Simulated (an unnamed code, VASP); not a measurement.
**AlGa2N2 in VASP and in the unnamed code**

File INCAR:

```
SYSTEM = AlGa2N2
PREC     = Accurate       ! precision mode
ENCUT    = 600            ! plane-wave cutoff, eV
EDIFF    = 1E-6           ! SCF threshold, eV
ISMEAR   = 0              ! smearing method
SIGMA    = 0.1            ! smearing width, eV
LREAL    = .FALSE.        ! projectors in reciprocal space
LASPH    = .TRUE.         ! aspherical terms in the spheres
NELM     = 80             ! most SCF steps
ALGO     = Normal         ! electronic algorithm
ISIF     = 3              ! what is computed and relaxed
LWAVE    = .FALSE.        ! write WAVECAR
LCHARG   = .FALSE.        ! write CHGCAR
GGA      = PE             ! functional
IBRION   = 2              ! ionic algorithm
NSW      = 100            ! ionic steps
EDIFFG   = -0.01          ! ionic threshold
```

KPOINTS

```
Automatic mesh
0
G
  14 14 14
  0 0 0
```

POSCAR

```
AlGa2N2
1.0
   -1.9510928904      1.9510928904      4.1983109762
    1.9510928904     -1.9510928904      4.1983109762
    1.9510928904      1.9510928904     -4.1983109762
Al Ga N
1 2 2
Direct
    0.0000000000      0.0000000000      0.0000000000
    0.3421427943      0.3421427943      0.0000000000
    0.6578572057      0.6578572057      0.0000000000
    0.7500000000      0.2500000000      0.5000000000
    0.2500000000      0.7500000000      0.5000000000
```

Input for the unnamed code:

```yaml
crystal:
  lattice:
    - [-1.9510928904, 1.9510928904, 4.1983109762]
    - [1.9510928904, -1.9510928904, 4.1983109762]
    - [1.9510928904, 1.9510928904, -4.1983109762]
  atoms:
    - { symbol: Al, position: [0.0, 0.0, 0.0] }
    - { symbol: Ga, position: [0.3421427943, 0.3421427943, 0.0] }
    - { symbol: Ga, position: [0.6578572057, 0.6578572057, 0.0] }
    - { symbol: "N", position: [0.75, 0.25, 0.5] }
    - { symbol: "N", position: [0.25, 0.75, 0.5] }
basis:
  ecutwfc: 420
kpoints:
  mp_grid: { grid: [14, 14, 14] }
hamiltonian:
  xc: pbe
scf:
  occupations: { method: gaussian, width: 0.1 }
output:
  forces: true
  stress: true
  eigenvalues: true
relax:
  adjacent_minimum: "off"
  f_tol: 0.01
  max_steps: 80
  cell: { stress_tol: 0.05 }
```

Change from the starting cell: species swapped into the Dy2SbO2 type (I4/mmm, No. 139).

Alike in both runs: task relaxation of cell and atoms; functional PBE; k mesh 14 × 14 × 14; occupations gaussian, width 0.1 eV; no spin polarisation.

```csv
,VASP,unnamed code
version,VASP 6.6.1,unnamed code
potentials or method,"VASP PAW PBE potentials, release 64 (Al, Ga_d, N)","scalar-relativistic, plane waves, PAW"
plane-wave cutoff (eV),600,420
valence electrons in the cell,39,39
```

```tsv
	VASP	unnamed code	unnamed code less VASP
gap on the k mesh at the Fermi level, each at its own relaxed structure (eV)	none	none	-
relaxed volume (Å³/atom)	12.76	12.76	-0.002
relaxed length of the cell vector where the two differ most in proportion (Å)	4.996	5.002	+0.0068
```

A gap of «none» marks a metal or a gap that the smearing closes.

Time and hardware:

- unnamed code: 261 s of wall time on 1 thread of an Intel Xeon at 2.5 GHz (Skylake/Cascade Lake), started by `dft run input.yaml --threads 1 --pin off --max-ram 2560MiB --backend cpu --events-out ev --progress --plain --runs-dir out`.

Each run was timed once on a host shared with other jobs, which can slow it. The unnamed code's time covers its whole relaxation, of 6 steps. The unnamed code was a development build. These times show the scale of the cost.
